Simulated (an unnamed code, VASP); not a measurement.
## LiMg3: VASP beside the unnamed code

The input INCAR:

```
SYSTEM = LiMg3
PREC = Accurate
ENCUT = 520
EDIFF = 1E-6
ISMEAR = -1
SIGMA = 0.1
LREAL = .FALSE.
LASPH = .TRUE.
NELM = 60
ALGO = Normal
ISIF = 2
LWAVE = .FALSE.
LCHARG = .TRUE.
LELF = .TRUE.
LVHAR = .TRUE.
NBANDS = 12
```

The input KPOINTS:

```
Automatic mesh
0
G
  9 9 3
  0 0 0
```

File POSCAR:

```
LiMg3
1.0
    3.1461740000      0.0000000000      0.0000000000
   -1.5730870000      2.7246660000      0.0000000000
    0.0000000000      0.0000000000     10.1216000000
Li Mg
1 3
Direct
    0.6666666667      0.3333333333      0.5000000000
    0.6666666667      0.3333333333      0.0000000000
   -0.0317846375      0.0000000000      0.7425650000
    0.0000000000      0.0000000000      0.2574350000
```

Input for the unnamed code:

```yaml
crystal:
  lattice:
    - [3.146174, 0.0, 0.0]
    - [-1.573087, 2.724666, 0.0]
    - [0.0, 0.0, 10.1216]
  atoms:
    - { symbol: Li, position: [0.6666666666666666, 0.3333333333333333, 0.5] }
    - { symbol: Mg, position: [0.6666666666666666, 0.3333333333333333, 0.0] }
    - { symbol: Mg, position: [-0.03178463746760351, 0.0, 0.742565] }
    - { symbol: Mg, position: [0.0, 0.0, 0.257435] }
kpoints:
  mp_grid:
    grid: [9, 9, 3]
hamiltonian:
  xc: lda
scf:
  convergence:
    dr2_threshold: 1.0e-10
  occupations:
    method: fermi_dirac
    width: 0.1
output:
  forces: true
```

Alike in both runs: task single point; functional LDA; k mesh 9 × 9 × 3; occupations fermi-dirac, width 0.1 eV; no spin polarisation.

```csv
,VASP,unnamed code
version,VASP 6.6.1,unnamed code
potentials or method,"VASP PAW LDA potentials, release 64 (Li_sv, Mg)","plane waves, PAW"
plane-wave cutoff (eV),520,420
valence electrons in the cell,9,33
```

VASP gave:

* rms of the force components (eV/Å): 0.024

Q: Estimate the unnamed code's values.

A: rms of the force components (eV/Å): 0.023.

LDA's correlation is that of Perdew and Zunger in VASP and of Perdew and Wang (1992) in the unnamed code. Atom by atom the forces differ by 0.004 eV/Å (rms over components). VASP's potentials hold 9 valence electrons a cell and the unnamed code's 33, so a difference there can come from the potentials and not from the codes.

Noted on VASP's run: the cutoff is short for stress, so the pressure is rough.
